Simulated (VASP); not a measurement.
# GaP (F-43m) in VASP: further runs

Runs on GaP. Level: PBEsol. Tasks: single point.

All numbers are computed with VASP 6.6.1; they aren't measurements. Logs are shortened: lines on timing, memory, paths and dates and some standing lists are left out, and cuts for length are marked.

**1. The cell of the first run**

It takes space group F-43m (No. 216, cubic). Conventional cell: a = 5.438 Å, b = 5.438 Å, c = 5.438 Å, α = 90.00°, β = 90.00°, γ = 90.00°. Within 3.1 Å of Ga (site symmetry -43m) lie 4 P at 2.35 Å. Within 3.1 Å of P (site symmetry -43m) lie 4 Ga at 2.35 Å.

**2. Single point, PBEsol**

Input file INCAR:

```
SYSTEM = GaP
PREC = Accurate
ENCUT = 500
EDIFF = 1E-6
ISMEAR = 0
SIGMA = 0.02
LREAL = .False.
LASPH = .True.
NELM = 120
ALGO = Normal
ISIF = 2
LWAVE = .False.
LCHARG = .False.
GGA = PS
NBANDS = 16
GGA_COMPAT = .False.
```

Input file KPOINTS:

```
Automatic mesh
0
Gamma
  6 6 6
  0 0 0
```

Input file POSCAR:

```
GaP
1.0
    0.0000000000      2.7192251024      2.7192251024
    2.7192251024      0.0000000000      2.7192251024
    2.7192251024      2.7192251024      0.0000000000
Ga P
1 1
Direct
    0.0000000000      0.0000000000      0.0000000000
    0.2500000000      0.2500000000      0.2500000000
```

Potentials or basis: VASP PAW PBE potentials, release 64 (Ga_d, P).

The run is started by

```
cat potpaw_PBE.64/Ga_d/POTCAR potpaw_PBE.64/P/POTCAR > POTCAR
mpirun -np 1 vasp_std > vasp.out
```

OUTCAR:

```text
SYSTEM = GaP
   PREC = Accurate
   ENCUT = 500
   EDIFF = 1E-6
   ISMEAR = 0
   LREAL = .False.
   LASPH = .True.
   NELM = 120
   ISIF = 2
   GGA = PS

 ion  position               nearest neighbor table
   1  0.000  0.000  0.000-   2 2.35   2 2.35   2 2.35   2 2.35
   2  0.250  0.250  0.250-   1 2.35   1 2.35   1 2.35   1 2.35

  LATTYP: Found a face centered cubic cell.
 ALAT       =     5.4384502048

  Lattice vectors:

 A1 = (   0.0000000000,   2.7192251024,   2.7192251024)
 A2 = (   2.7192251024,   0.0000000000,   2.7192251024)
 A3 = (   2.7192251024,   2.7192251024,   0.0000000000)

Analysis of symmetry for initial positions (statically):
=====================================================================
 Subroutine PRICEL returns:
 Original cell was already a primitive cell.

 Routine SETGRP: Setting up the symmetry group for a
 face centered cubic supercell.

 Subroutine GETGRP returns: Found 24 space group operations
 (whereof 24 operations were pure point group operations)
 out of a pool of 48 trial point group operations.

The static configuration has the point symmetry T_d .

Analysis of symmetry for dynamics (positions and initial velocities):
=====================================================================
 Subroutine PRICEL returns:
 Original cell was already a primitive cell.

 Routine SETGRP: Setting up the symmetry group for a
 face centered cubic supercell.

 Subroutine GETGRP returns: Found 24 space group operations
 (whereof 24 operations were pure point group operations)
 out of a pool of 48 trial point group operations.

The dynamic configuration has the point symmetry T_d .

 Subroutine INISYM returns: Found 24 space group operations
 (whereof 24 operations are pure point group operations),
 and found     1 'primitive' translations

----------------------------------------------------------------------------------------

                                     Primitive cell

  volume of cell :      40.2129

  direct lattice vectors                    reciprocal lattice vectors
     0.000000000  2.719225102  2.719225102    -0.183875914  0.183875914  0.183875914
     2.719225102  0.000000000  2.719225102     0.183875914 -0.183875914  0.183875914
     2.719225102  2.719225102  0.000000000     0.183875914  0.183875914 -0.183875914

  length of vectors
     3.845565019  3.845565019  3.845565019     0.318482425  0.318482425  0.318482425

  position of ions in fractional coordinates (direct lattice)
     0.000000000  0.000000000  0.000000000
     0.250000000  0.250000000  0.250000000

  ion indices of the primitive-cell ions
   primitive index   ion index
                 1           1
                 2           2

----------------------------------------------------------------------------------------

 KPOINTS: Automatic mesh

Automatic generation of k-mesh.
 Grid dimensions read from file:
 generate k-points for:    6    6    6

 Generating k-lattice:

  Cartesian coordinates                     Fractional coordinates (reciprocal lattice)
    -0.030645986  0.030645986  0.030645986     0.166666667  0.000000000  0.000000000
     0.030645986 -0.030645986  0.030645986     0.000000000  0.166666667  0.000000000
     0.030645986  0.030645986 -0.030645986     0.000000000  0.000000000  0.166666667

  Length of vectors
     0.053080404  0.053080404  0.053080404

  Shift w.r.t. Gamma in fractional coordinates (k-lattice)
     0.000000000  0.000000000  0.000000000

 Subroutine IBZKPT returns following result:
 ===========================================

 Found     16 irreducible k-points:

 Following reciprocal coordinates:
            Coordinates               Weight
  0.000000  0.000000  0.000000      1.000000
  0.166667  0.000000  0.000000      8.000000
  0.333333  0.000000  0.000000      8.000000
  0.500000  0.000000  0.000000      4.000000
  0.166667  0.166667  0.000000      6.000000
  0.333333  0.166667  0.000000     24.000000
[... 8 lines left out ...]
 -0.333333  0.333333  0.166667     24.000000
 -0.333333  0.500000  0.166667     12.000000
   k-points           NKPTS =     16   k-points in BZ     NKDIM =     16   number of bands    NBANDS=     16
   number of dos      NEDOS =    301   number of ions     NIONS =      2
   total plane-waves  NPLWV =  21952
   dimension x,y,z NGX =    28 NGY =   28 NGZ =   28
   dimension x,y,z NGXF=    56 NGYF=   56 NGZF=   56
   ions per type =               1   1
   NGX,Y,Z   is equivalent  to a cutoff of  12.10, 12.10, 12.10 a.u.
   NGXF,Y,Z  is equivalent  to a cutoff of  24.21, 24.21, 24.21 a.u.
 SYSTEM =  GaP
   PREC   = accura    normal or accurate (medium, high low for compatibility)
   ISTART =      0    job   : 0-new  1-cont  2-samecut
   ICHARG =      2    charge: 1-file 2-atom 10-const
   ISPIN  =      1    spin polarized calculation?
   LNONCOLLINEAR =      F non collinear calculations
   LSORBIT =      F    spin-orbit coupling
   LASPH  =      T    aspherical Exc in radial PAW
   ENCUT  =  500.0 eV  36.75 Ry    6.06 a.u.   7.01  7.01  7.01*2*pi/ulx,y,z
   NELM   =    120;   NELMIN=  2; NELMDL= -5     # of ELM steps
   EDIFF  = 0.1E-05   stopping-criterion for ELM
   LREAL  =      F    real-space projection
   EDIFFG = 0.1E-04   stopping-criterion for IOM
   NSW    =      0    number of steps for IOM
   IBRION =     -1    ionic relax: 0-MD 1-quasi-New 2-CG
   NFREE  =      0    steps in history (QN), initial steepest desc. (CG)
   ISIF   =      2    stress and relaxation
   ISYM   =      2    0-nonsym 1-usesym 2-fastsym
   POTIM  = 0.5000    time-step for ionic-motion
   TEBEG  =    0.0;   TEEND  =   0.0 temperature during run
   PSTRESS=    0.0 pullay stress
   NELECT =      18.0000    total number of electrons
   NUPDOWN=      -1.0000    fix difference up-down
   EMIN   =  10.00;   EMAX   =-10.00  energy-range for DOS
   EFERMI =   0.00;   METHOD = LEGACY
   ISMEAR =     0;   SIGMA  =   0.02  broadening in eV -4-tet -1-fermi 0-gaus
   EFERMI_NEDOS =   21; number of points for ismear=-14 and -15
   IALGO  =     38    algorithm
   IMIX   =      4    mixing-type and parameters
     AMIX     =   0.40;   BMIX     =  1.00
     AMIX_MAG =   1.60;   BMIX_MAG =  1.00
  volume/ion in A,a.u.               =      20.11       135.69
  Fermi-wavevector in a.u.,A,eV,Ry     =   1.252306  2.366515 21.337618  1.568271
[... 47 lines left out ...]
      2      -9.9084      2.00000
      3      -9.9084      2.00000
      4      -9.8139      2.00000
      5      -9.8139      2.00000
      6      -7.5706      2.00000
[... 8 lines left out ...]
     15      13.5546      0.00000
     16      14.5142      0.00000

 k-point     3 :       0.3333    0.0000    0.0000
  band No.  band energies     occupation
      1      -9.9821      2.00000
      2      -9.8955      2.00000
      3      -9.8955      2.00000
      4      -9.8103      2.00000
      5      -9.8103      2.00000
      6      -6.6055      2.00000
[... 8 lines left out ...]
     15      14.2433      0.00000
     16      14.2433      0.00000

 k-point     4 :       0.5000    0.0000    0.0000
  band No.  band energies     occupation
      1     -10.0009      2.00000
      2      -9.8910      2.00000
      3      -9.8910      2.00000
      4      -9.8064      2.00000
      5      -9.8064      2.00000
      6      -5.8190      2.00000
[... 8 lines left out ...]
     15      16.3297      0.00000
     16      16.3297      0.00000

 k-point     5 :       0.1667    0.1667    0.0000
  band No.  band energies     occupation
      1      -9.9546      2.00000
      2      -9.9003      2.00000
      3      -9.9003      2.00000
      4      -9.8218      2.00000
      5      -9.8084      2.00000
      6      -7.4508      2.00000
[... 8 lines left out ...]
     15      14.8569      0.00000
     16      15.3484      0.00000

 k-point     6 :       0.3333    0.1667    0.0000
  band No.  band energies     occupation
      1      -9.9859      2.00000
      2      -9.8889      2.00000
      3      -9.8854      2.00000
      4      -9.8256      2.00000
      5      -9.8038      2.00000
      6      -6.6755      2.00000
[... 8 lines left out ...]
     15      15.3618      0.00000
     16      16.1505      0.00000

 k-point     7 :       0.5000    0.1667    0.0000
  band No.  band energies     occupation
      1     -10.0040      2.00000
      2      -9.8860      2.00000
      3      -9.8794      2.00000
      4      -9.8184      2.00000
      5      -9.8040      2.00000
      6      -5.6770      2.00000
[... 8 lines left out ...]
     15      16.3457      0.00000
     16      16.8318      0.00000

 k-point     8 :      -0.3333    0.1667    0.0000
  band No.  band energies     occupation
      1      -9.9964      2.00000
      2      -9.8880      2.00000
      3      -9.8843      2.00000
      4      -9.8130      2.00000
      5      -9.8107      2.00000
      6      -5.9716      2.00000
[... 8 lines left out ...]
     15      15.3292      0.00000
     16      16.9991      0.00000

 k-point     9 :      -0.1667    0.1667    0.0000
  band No.  band energies     occupation
      1      -9.9681      2.00000
      2      -9.8988      2.00000
      3      -9.8955      2.00000
      4      -9.8179      2.00000
      5      -9.8099      2.00000
      6      -7.0011      2.00000
[... 8 lines left out ...]
     15      14.8486      0.00000
     16      16.1568      0.00000

 k-point    10 :       0.3333    0.3333    0.0000
  band No.  band energies     occupation
      1     -10.0129      2.00000
      2      -9.8666      2.00000
      3      -9.8666      2.00000
      4      -9.8410      2.00000
      5      -9.7971      2.00000
      6      -6.1369      2.00000
[... 8 lines left out ...]
     15      16.0555      0.00000
     16      18.9608      0.00000

 k-point    11 :       0.5000    0.3333    0.0000
  band No.  band energies     occupation
      1     -10.0236      2.00000
      2      -9.8647      2.00000
      3      -9.8582      2.00000
      4      -9.8399      2.00000
      5      -9.7969      2.00000
      6      -5.2513      2.00000
[... 8 lines left out ...]
     15      16.5734      0.00000
     16      17.9097      0.00000

 k-point    12 :      -0.3333    0.3333    0.0000
  band No.  band energies     occupation
      1     -10.0125      2.00000
      2      -9.8772      2.00000
      3      -9.8652      2.00000
      4      -9.8256      2.00000
      5      -9.8069      2.00000
      6      -5.1415      2.00000
[... 8 lines left out ...]
     15      14.1762      0.00000
     16      19.5903      0.00000

 k-point    13 :       0.5000    0.5000    0.0000
  band No.  band energies     occupation
      1     -10.0372      2.00000
      2      -9.8517      2.00000
      3      -9.8491      2.00000
      4      -9.8491      2.00000
      5      -9.7915      2.00000
      6      -4.8977      2.00000
[... 8 lines left out ...]
     15      17.0718      0.00000
     16      17.6177      0.00000

 k-point    14 :       0.5000    0.3333    0.1667
  band No.  band energies     occupation
      1     -10.0057      2.00000
      2      -9.8812      2.00000
      3      -9.8696      2.00000
      4      -9.8289      2.00000
      5      -9.8028      2.00000
      6      -5.8138      2.00000
[... 8 lines left out ...]
     15      16.4208      0.00000
     16      17.9139      0.00000

 k-point    15 :      -0.3333    0.3333    0.1667
  band No.  band energies     occupation
      1     -10.0118      2.00000
      2      -9.8813      2.00000
      3      -9.8627      2.00000
      4      -9.8254      2.00000
      5      -9.8061      2.00000
      6      -5.1389      2.00000
[... 8 lines left out ...]
     15      17.0951      0.00000
     16      17.3954      0.00000

 k-point    16 :      -0.3333    0.5000    0.1667
  band No.  band energies     occupation
      1     -10.0229      2.00000
      2      -9.8695      2.00000
      3      -9.8547      2.00000
      4      -9.8355      2.00000
      5      -9.8004      2.00000
      6      -4.8244      2.00000
[... 8 lines left out ...]
     15      16.5612      0.00000
     16      18.2683      0.00000

------------------------ aborting loop because EDIFF is reached ----------------------------------------

  FORCE on cell =-STRESS in cart. coord.  units (eV):
  Direction    XX          YY          ZZ          XY          YZ          ZX
  --------------------------------------------------------------------------------------
  -------------------------------------------------------------------------------------
  Total       -0.0167986     -0.0167986     -0.0167986      0.0000000      0.0000000     -0.0000000
  in kB       -0.6692942     -0.6692942     -0.6692942      0.0000000      0.0000000     -0.0000000
  external PRESSURE =      -0.6692942 kB  Pullay stress =       0.0000000 kB

 VOLUME and BASIS-vectors are now :
 -----------------------------------------------------------------------------
  energy-cutoff  :      500.00
  volume of cell :       40.21
      direct lattice vectors                 reciprocal lattice vectors
     0.000000000  2.719225102  2.719225102    -0.183875914  0.183875914  0.183875914
     2.719225102  0.000000000  2.719225102     0.183875914 -0.183875914  0.183875914
     2.719225102  2.719225102  0.000000000     0.183875914  0.183875914 -0.183875914

 POSITION                                       TOTAL-FORCE (eV/Angst)
 -----------------------------------------------------------------------------------
      0.00000      0.00000      0.00000         0.000000      0.000000      0.000000
      1.35961      1.35961      1.35961        -0.000000     -0.000000     -0.000000
 -----------------------------------------------------------------------------------
    total drift:                                0.000001      0.000001      0.000001

  FREE ENERGIE OF THE ION-ELECTRON SYSTEM (eV)
  ---------------------------------------------------
  free  energy   TOTEN  =        -9.9061163893 eV

  energy  without entropy=       -9.9061163893  energy(sigma->0) =       -9.90611639
```

Run time: 11 s. Hardware: 1 thread of Intel Xeon Platinum 8259CL at 2.50GHz (Skylake/Cascade Lake), shared host; peak memory 0.15 GiB.

Results:

| Property | Result |
| --- | --- |
| Free energy | -9.9061 eV |
| Pressure | -0.1 GPa |
| Band gap on the k mesh | 1.50 eV (least direct gap 1.80 eV) |

Caveat: the PAW data sets were made with another functional, which shifts forces and pressure a little. A k mesh can miss the band edges.

**3. Single point, PBEsol**

This run uses another cell than the first one, of 20.24 Å³/atom.

Input file INCAR:

```
PREC     = Accurate       # precision mode
ENCUT    = 500            # plane-wave cutoff, eV
EDIFF    = 1E-6           # SCF threshold, eV
ISMEAR   = 0              # smearing method
SIGMA    = 0.1            # smearing width, eV
LREAL    = F              # projectors in reciprocal space
LASPH    = T              # aspherical terms in the spheres
NELM     = 120            # most SCF steps
ALGO     = Normal         # electronic algorithm
ISIF     = 2              # what is computed and relaxed
LWAVE    = F              # write WAVECAR
LCHARG   = T              # write CHGCAR
GGA      = PS             # functional
LELF     = T              # ELF
LVHAR    = T            
NBANDS   = 16             # bands
GGA_COMPAT= F
```

Input file KPOINTS:

```
Automatic mesh
0
Gamma
  6 6 6
```

Input file POSCAR:

```
GaP
1.0
    0.0000000000      2.7252500000      2.7252500000
    2.7252500000      0.0000000000      2.7252500000
    2.7252500000      2.7252500000      0.0000000000
Ga P
1 1
Direct
    0.0000000000      0.0000000000      0.0000000000
    0.2500000000      0.2500000000      0.2500000000
```

Potentials or basis: VASP PAW PBE potentials, release 64 (Ga_d, P).

The run is started by

```
cat potpaw_PBE.64/Ga_d/POTCAR potpaw_PBE.64/P/POTCAR > POTCAR
mpirun -np 1 vasp_std > vasp.out
```

It took 11 s on 1 thread of Intel Xeon Platinum 8259CL at 2.50GHz (Skylake/Cascade Lake), shared host; peak memory 0.15 GiB.

Results (log left out):

| Property | Result |
| --- | --- |
| Free energy | -9.9056 eV |
| Pressure | -0.6 GPa |
| Band gap on the k mesh | 1.51 eV (least direct gap 1.75 eV) |

Levels at points of the mesh, in eV from the valence-band top:
| k point | band 6 | band 7 | band 8 | band 9 | band 10 | band 11 | band 12 | band 13 |
| --- | --- | --- | --- | --- | --- | --- | --- | --- |
| (0.00, 0.00, 0.00) | -12.53 | 0.00 | 0.00 | 0.00 | 1.75 | 3.82 | 3.82 | 3.82 |
| (0.50, 0.00, 0.00) | -10.43 | -6.70 | -1.13 | -1.13 | 1.58 | 4.65 | 4.65 | 8.08 |
| (0.50, 0.50, 0.00) | -9.52 | -6.81 | -2.71 | -2.71 | 1.51 | 1.71 | 10.55 | 10.55 |

Caveat: the PAW data sets were made with another functional, which shifts forces and pressure a little. A k mesh can miss the band edges.

**4. Single point, PBEsol**

Input file INCAR:

```
PREC     = Accurate       # precision mode
ENCUT    = 500            # plane-wave cutoff, eV
EDIFF    = 1E-6           # SCF threshold, eV
ISMEAR   = 0              # smearing method
SIGMA    = 0.02           # smearing width, eV
LREAL    = False          # projectors in reciprocal space
LASPH    = True           # aspherical terms in the spheres
NELM     = 120            # most SCF steps
ALGO     = Normal         # electronic algorithm
ISIF     = 2              # what is computed and relaxed
LWAVE    = False          # write WAVECAR
LCHARG   = False          # write CHGCAR
GGA      = PS             # functional
NBANDS   = 16             # bands
GGA_COMPAT= False
```

Input file KPOINTS:

```
Automatic mesh
0
Gamma
  8 8 8
```

Input file POSCAR:

```
GaP
1.0
    0.0000000000      2.7192251024      2.7192251024
    2.7192251024      0.0000000000      2.7192251024
    2.7192251024      2.7192251024      0.0000000000
Ga P
1 1
Direct
    0.0000000000      0.0000000000      0.0000000000
    0.2500000000      0.2500000000      0.2500000000
```

The run is started by

```
cat potpaw_PBE.64/Ga_d/POTCAR potpaw_PBE.64/P/POTCAR > POTCAR
mpirun -np 1 vasp_std > vasp.out
```

It took 16 s on 1 thread of Intel Xeon Platinum 8259CL at 2.50GHz (Skylake/Cascade Lake), shared host; peak memory 0.16 GiB.

It converged, with:

```
Free energy            : -9.9210 eV
Pressure               : -0.1 GPa
Band gap on the k mesh : 1.50 eV (least direct gap 1.80 eV)
```

Levels at points of the mesh, in eV from the valence-band top:
| k point | band 6 | band 7 | band 8 | band 9 | band 10 | band 11 | band 12 | band 13 |
| --- | --- | --- | --- | --- | --- | --- | --- | --- |
| (0.00, 0.00, 0.00) | -12.57 | 0.00 | 0.00 | 0.00 | 1.80 | 3.83 | 3.83 | 3.83 |
| (0.50, 0.00, 0.00) | -10.46 | -6.73 | -1.14 | -1.14 | 1.61 | 4.65 | 4.65 | 8.10 |
| (0.50, 0.50, 0.00) | -9.54 | -6.84 | -2.74 | -2.74 | 1.50 | 1.71 | 10.60 | 10.60 |

Caveat: the PAW data sets were made with another functional, which shifts forces and pressure a little. A k mesh can miss the band edges.

**5. Overview**

```csv
cell,k mesh,smearing,gap on the mesh (eV),pressure (GPa)
"a = 3.846 Å, angles 60.0°, 2 atoms",6 × 6 × 6,gaussian 0.02 eV,1.50,-0.1
"a = 3.854 Å, angles 60.0°, 2 atoms",6 × 6 × 6,gaussian 0.1 eV,1.51,-0.6
"a = 3.846 Å, angles 60.0°, 2 atoms",8 × 8 × 8,gaussian 0.02 eV,1.50,-0.1
```

Alike in all rows: task single point; level PBEsol; potentials or basis VASP PAW PBE potentials, release 64 (Ga_d, P); no spin polarisation; cutoff (eV) 500.

Caveats: the PAW data sets were made with another functional, which shifts forces and pressure a little.

Total energies depend on the potentials used, so only differences within one code and one set of settings carry meaning.
